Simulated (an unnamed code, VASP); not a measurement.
**One calculation of MnH2O2, two programs**

```
Mn O H
1.0
     3.22819    0.00000    0.00000
    -1.61409    2.79569    0.00000
     0.00000    0.00000    4.44993
Mn O H
1 2 2
Direct
  0.00000 0.00000 0.00000
  0.66667 0.33333 0.77400
  0.33333 0.66667 0.22600
  0.66667 0.33333 0.55400
  0.33333 0.66667 0.44600
```

Change from the starting cell: volume scaled by 0.98.

Alike in both runs: task single point; functional PBEsol; k mesh 9 × 9 × 6; occupations fermi-dirac, width 0.05 eV; collinear spin.

```csv
,VASP,unnamed code
version,VASP 6.6.1,unnamed code
potentials or method,"VASP PAW PBE potentials, release 64 (Mn_pv, O, H), cutoff 520 eV","all-electron LAPW, scalar-relativistic"
```

|  | VASP | unnamed code | unnamed code less VASP |
| --- | --- | --- | --- |
| gap on the k mesh at the Fermi level (eV) | none | none | - |
| pressure (GPa) | 9.9 | 9.5 | -0.37 |
| traceless stress, the component that is largest in VASP (GPa) | -0.48 | -1.22 | -0.743 |
| rms of the force components (eV/Å) | 0.260 | 0.285 | +0.0251 |
| net moment per atom (μB) | 1.00 | 1.00 | 0.000 |
| size of the moment on the site where the two differ most (μB) | 4.46 | 3.62 | -0.845 |

VASP's potentials were made for PBE, not for PBEsol. Site moments also hang on the region over which each program counts them. Atom by atom the forces differ by 0.061 eV/Å (rms over components). A gap of «none» marks a metal or a gap that the smearing closes. The unnamed code ran all-electron here, and VASP with PAW potentials.

How long it took:

- unnamed code: 82 s of wall time on 4 threads of an Intel Xeon at 2.5 GHz (Skylake/Cascade Lake), started by `dft run input.yaml --threads 4 --pin off --max-ram 14336MiB --backend cpu --events-out ev --progress --plain --runs-dir out`.

Each run was timed once on a shared host, so it is rough. A run may also have computed things that aren't shown. The unnamed code was a development build. These times show the scale of the cost.
